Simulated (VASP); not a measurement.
Wanted: the native input for a VASP 6.6.1 run.

| Item | Value |
| --- | --- |
| Task | single point |
| Functional | PBE |
| Dispersion | D3(BJ) |
| Potentials or basis | VASP PAW PBE potentials, release 64 (H) |
| Cutoff | 520 eV |
| k mesh | 3 × 3 × 1 |
| Occupations | gaussian, width 0.05 eV |
| Spin | no spin polarisation |
| Dipole correction | yes |
| Further INCAR settings | ALGO = Normal; EDIFF = 1e-06; NBANDS = 8 |

The structure of H2 lies in POSCAR:

```
H
1.0
    5.9506164682      0.0000000000      0.0000000000
    0.0000000000      5.9506164682      0.0000000000
    0.0000000000      0.0000000000     24.3115818854
H
2
Direct
    0.0298024760     -0.0296240935      0.6948237093
   -0.0595744849      0.0595300528      0.6914882254
```

The input as run:

INCAR

```
PREC     = Accurate       # precision mode
ENCUT    = 520            # plane-wave cutoff, eV
EDIFF    = 1E-6           # SCF threshold, eV
ISMEAR   = 0              # smearing method
SIGMA    = 0.05           # smearing width, eV
LREAL    = F              # projectors in reciprocal space
LASPH    = T              # aspherical terms in the spheres
NELM     = 100            # most SCF steps
ALGO     = Normal         # electronic algorithm
ISIF     = 2              # what is computed and relaxed
LWAVE    = F              # write WAVECAR
LCHARG   = T              # write CHGCAR
LDIPOL   = T            
IDIPOL   = 3            
DIPOL    = 0.5 0.5 0.693
GGA      = PE             # functional
IVDW     = 12             # dispersion correction
LELF     = T              # ELF
LVHAR    = T            
LVACPOTAV= T            
NBANDS   = 8              # bands
```

KPOINTS

```
regular mesh
0
Gamma
  3 3 1
```

Potentials or basis: VASP PAW PBE potentials, release 64 (H).

Run with:

```bash
$ cat potpaw_PBE.64/H/POTCAR > POTCAR
$ mpirun -np 1 vasp_std > vasp.out
```

Results of the run:

| Item | Value |
| --- | --- |
| Largest force | 0.188 eV/Å |
| Gap between the frontier levels | 10.01 eV (least direct gap 10.02 eV) |
| Dispersion energy per atom | -0.001 eV |
| Ionisation potential of the upper face | 10.33 eV |

It took 63 s on 1 thread of Oxide Virtual Turin-like Processor, with other jobs on the host, peak memory 0.74 GiB.
